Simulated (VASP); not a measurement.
# K2Li2C (P4/mmm) in VASP: further runs, part 2 of 3

VASP 6.6.1. Earlier steps stand in the parts before.

## (3) Single point, PBE

This run uses another cell than the first one, of 35.24 Å³/atom.

Contents of INCAR:

```
PREC = Accurate ; ENCUT = 520
EDIFF = 1E-6 ; ISMEAR = 0
SIGMA = 0.1 ; LREAL = F
LASPH = T ; NELM = 60
ALGO = Normal ; ISIF = 2
LWAVE = F ; LCHARG = T
GGA = PE ; LELF = T
LVHAR = T ; NBANDS = 22
```

Contents of KPOINTS:

```
regular mesh
0
Gamma
  4 4 2
```

Contents of POSCAR:

```
K2Li2C
1.0
    4.2184551050      0.0000000000      0.0000000000
    0.0000000000      4.2184551050      0.0000000000
    0.0000000000      0.0000000000      9.9005741784
K Li C
2 2 1
Direct
    0.0000000000      0.0000000000      0.2218820440
    0.0000000000      0.0000000000      0.7781179560
    0.0000000000      0.5000000000      0.5000000000
    0.5000000000      0.0000000000      0.5000000000
    0.0000000000      0.0000000000      0.5000000000
```

Potentials or basis: VASP PAW PBE potentials, release 64 (K_sv, Li_sv, C).

On the command line:

```
cat potpaw_PBE.64/K_sv/POTCAR potpaw_PBE.64/Li_sv/POTCAR potpaw_PBE.64/C/POTCAR > POTCAR
mpirun -np 1 vasp_std > vasp.out
```

OUTCAR:

```text
PREC = Accurate
   ENCUT = 520
   EDIFF = 1E-6
   ISMEAR = 0
   LREAL = F
   LASPH = T
   NELM = 60
   ISIF = 2
   GGA = PE

 ion  position               nearest neighbor table
   1  0.000  0.000  0.222-   5 2.75
   2  0.000  0.000  0.778-   5 2.75
   3  0.000  0.500  0.500-   5 2.11   5 2.11
   4  0.500  0.000  0.500-   5 2.11   5 2.11
   5  0.000  0.000  0.500-   3 2.11   4 2.11   3 2.11   4 2.11   1 2.75   2 2.75

  LATTYP: Found a simple tetragonal cell.
 ALAT       =     4.2184551050
 C/A-ratio  =     2.3469668236

  Lattice vectors:

 A1 = (   4.2184551050,   0.0000000000,   0.0000000000)
 A2 = (   0.0000000000,   4.2184551050,   0.0000000000)
 A3 = (   0.0000000000,   0.0000000000,   9.9005741784)

Analysis of symmetry for initial positions (statically):
=====================================================================
 Subroutine PRICEL returns:
 Original cell was already a primitive cell.

 Routine SETGRP: Setting up the symmetry group for a
 simple tetragonal supercell.

 Subroutine GETGRP returns: Found 16 space group operations
 (whereof 16 operations were pure point group operations)
 out of a pool of 16 trial point group operations.

The static configuration has the point symmetry D_4h.

Analysis of symmetry for dynamics (positions and initial velocities):
=====================================================================
 Subroutine PRICEL returns:
 Original cell was already a primitive cell.

 Routine SETGRP: Setting up the symmetry group for a
 simple tetragonal supercell.

 Subroutine GETGRP returns: Found 16 space group operations
 (whereof 16 operations were pure point group operations)
 out of a pool of 16 trial point group operations.
[... 109 lines left out ...]
   ISMEAR =     0;   SIGMA  =   0.10  broadening in eV -4-tet -1-fermi 0-gaus
   EFERMI_NEDOS =   21; number of points for ismear=-14 and -15
   IALGO  =     38    algorithm
   IMIX   =      4    mixing-type and parameters
     AMIX     =   0.40;   BMIX     =  1.00
     AMIX_MAG =   1.60;   BMIX_MAG =  1.00
  volume/ion in A,a.u.               =      35.24       237.79
  Fermi-wavevector in a.u.,A,eV,Ry     =   0.886758  1.675730 10.698801  0.786340
  Thomas-Fermi vector in A             =   2.007966
   LORBIT       =      0    0 simple, 1 ext, 2 COOP (PROOUT), +10 PAW based schemes
   GGA     = PE    functional components
   LHFCALC =     F    Hartree Fock is set to
   AEXX    =    0.0000 exact exchange contribution
   IVDW    =     0    specifies the selected vdW correction
   LEPSILON=     F    determine dielectric tensor
   LRPA    =     F    only Hartree local field effects (RPA)
 non-spin polarized calculation
 Gauss-broadening in eV      SIGMA  =   0.10
  energy-cutoff  :      520.00
  volume of cell :      176.18
 maximum number of plane-waves:      4776
 NGX is ok and might be reduce to    32

 number of electron      27.9999978 magnetization

 Free energy of the ion-electron system (eV)
  ---------------------------------------------------
  ext. energy  EPLUGINS =         0.00000000
  ---------------------------------------------------
  free energy    TOTEN  =       -12.24942013 eV

  energy without entropy =      -12.21787362  energy(sigma->0) =      -12.23364688

 E-fermi :  -0.0990     XC(G=0):  -6.2692

 val. band max:       -0.1208370947   @ k =   0.2500   0.2500   0.0000
 cond. band min:      -0.0667772644   @ k =   0.5000   0.0000   0.0000
 fundamental gap:      0.0540598303
 Fermi energy:        -0.0989639783

 k-point     1 :       0.0000    0.0000    0.0000
  band No.  band energies     occupation
      1     -44.5865      2.00000
      2     -44.5678      2.00000
      3     -31.5262      2.00000
      4     -31.5243      2.00000
      5     -15.0235      2.00000
      6     -15.0235      2.00000
[... 289 lines left out ...]
     21       3.5189      0.00000
     22       3.7012      0.00000

------------------------ aborting loop because EDIFF is reached ----------------------------------------

  FORCE on cell =-STRESS in cart. coord.  units (eV):
  Direction    XX          YY          ZZ          XY          YZ          ZX
  --------------------------------------------------------------------------------------
  -------------------------------------------------------------------------------------
  Total       -0.0176385     -0.0176385      0.0582406      0.0000000      0.0000000      0.0000000
  in kB       -0.1604004     -0.1604004      0.5296262      0.0000000      0.0000000      0.0000000
  external PRESSURE =       0.0696085 kB  Pullay stress =       0.0000000 kB

 VOLUME and BASIS-vectors are now :
 -----------------------------------------------------------------------------
  energy-cutoff  :      520.00
  volume of cell :      176.18
      direct lattice vectors                 reciprocal lattice vectors
     4.218455105  0.000000000  0.000000000     0.237053607  0.000000000  0.000000000
     0.000000000  4.218455105  0.000000000     0.000000000  0.237053607  0.000000000
     0.000000000  0.000000000  9.900574178     0.000000000  0.000000000  0.101004243

 POSITION                                       TOTAL-FORCE (eV/Angst)
 -----------------------------------------------------------------------------------
      0.00000      0.00000      2.19676         0.000000      0.000000     -0.006113
      0.00000      0.00000      7.70381        -0.000000     -0.000000      0.006113
      0.00000      2.10923      4.95029        -0.000000     -0.000000      0.000000
      2.10923      0.00000      4.95029        -0.000000     -0.000000      0.000000
      0.00000      0.00000      4.95029        -0.000000     -0.000000      0.000000
 -----------------------------------------------------------------------------------
    total drift:                                0.000000      0.000000      0.000000

  FREE ENERGIE OF THE ION-ELECTRON SYSTEM (eV)
  ---------------------------------------------------
  free  energy   TOTEN  =       -12.2494201323 eV

  energy  without entropy=      -12.2178736202  energy(sigma->0) =      -12.23364688
```

OSZICAR:

```text
N       E                     dE             d eps       ncg     rms          rms(c)
DAV:   1     0.190668495555E+03    0.19067E+03   -0.11980E+04   528   0.111E+03
DAV:   2     0.459705381170E+01   -0.18607E+03   -0.17746E+03   592   0.312E+02
DAV:   3    -0.195060608117E+02   -0.24103E+02   -0.23808E+02   906   0.776E+01
DAV:   4    -0.221158752617E+02   -0.26098E+01   -0.25974E+01   940   0.257E+01
DAV:   5    -0.222814924253E+02   -0.16562E+00   -0.16560E+00   814   0.476E+00    0.120E+01
DAV:   6    -0.135933587564E+02    0.86881E+01   -0.60238E+01   660   0.213E+01    0.674E+00
DAV:   7    -0.128621726993E+02    0.73119E+00   -0.53966E+00   716   0.690E+00    0.352E+00
DAV:   8    -0.123097877578E+02    0.55238E+00   -0.37350E+00   608   0.475E+00    0.154E+00
DAV:   9    -0.122575744540E+02    0.52213E-01   -0.54609E-01   720   0.195E+00    0.844E-01
DAV:  10    -0.122790348823E+02   -0.21460E-01   -0.17788E-01   760   0.796E-01    0.781E-01
DAV:  11    -0.122513016232E+02    0.27733E-01   -0.53502E-02   612   0.651E-01    0.296E-01
DAV:  12    -0.122506394386E+02    0.66218E-03   -0.18086E-02   684   0.288E-01    0.190E-01
DAV:  13    -0.122494425293E+02    0.11969E-02   -0.27890E-03   642   0.152E-01    0.372E-02
DAV:  14    -0.122494385555E+02    0.39738E-05   -0.11385E-04   716   0.605E-02    0.212E-02
DAV:  15    -0.122494203662E+02    0.18189E-04   -0.44167E-05   656   0.215E-02    0.666E-03
DAV:  16    -0.122494201323E+02    0.23398E-06   -0.40511E-06   654   0.718E-03
   1 F= -.12249420E+02 E0= -.12233647E+02  d E =-.315465E-01
```

stdout:

```text
POSCAR found type information on POSCAR K LiC
 POSCAR found :  3 types and       5 ions
 scaLAPACK will be used
 LDA part: xc-table for (Slater+PW92), standard interpolation
 POSCAR, INCAR and KPOINTS ok, starting setup
 FFT: planning ... GRIDC
 FFT: planning ... GRID_SOFT
 FFT: planning ... GRID
 WAVECAR not read
 entering main loop
```

It took 38 s on 1 thread of Intel Xeon Platinum 8488C (Sapphire Rapids), shared host; peak memory 0.28 GiB.

Results:

```
Free energy            : -12.2494 eV
Largest force          : 0.006 eV/Å
Band gap on the k mesh : zero (bands 14 and 15 overlap by 0.61 eV)
```

Forces in eV/Å, atoms in the order of the input:
```
K    0.000  0.000 -0.006
K    0.000  0.000  0.006
Li   0.000  0.000  0.000
Li   0.000  0.000  0.000
C    0.000  0.000  0.000
```

Levels at points of the mesh, in eV from the Fermi level:
```csv
k point,band 10,band 11,band 12,band 13,band 14,band 15,band 16,band 17,band 18,band 19
"(0.00, 0.00, 0.00)",-14.85,-7.71,-1.29,-1.19,-0.26,-0.26,1.10,1.34,3.55,3.79
"(0.50, 0.00, 0.00)",-14.84,-7.72,-1.16,-0.20,0.03,0.81,0.91,1.73,2.71,3.50
"(0.50, 0.50, 0.00)",-14.83,-7.77,-0.23,-0.23,0.35,1.09,2.43,2.61,2.61,2.85
"(0.00, 0.00, 0.50)",-14.87,-7.70,-1.74,-0.26,-0.26,-0.09,-0.08,2.24,3.33,3.51
"(0.50, 0.00, 0.50)",-14.86,-7.71,-1.16,-0.39,0.03,0.72,1.38,2.23,2.30,2.66
"(0.50, 0.50, 0.50)",-14.85,-7.77,-0.23,-0.23,0.28,1.25,1.78,2.61,2.61,3.41
```

Caveat: the k points lie up to 0.37 Å⁻¹ apart, too coarse for converged energies and pressures of a metal; the cutoff is under 1.25 times the usual one of these potentials, so pressure, stress and relaxed cells hold a basis-set (Pulay) error.

(Continued in part 3 of 3.)

The gap in the log of VASP goes by the Fermi energy; the results here count the filled bands.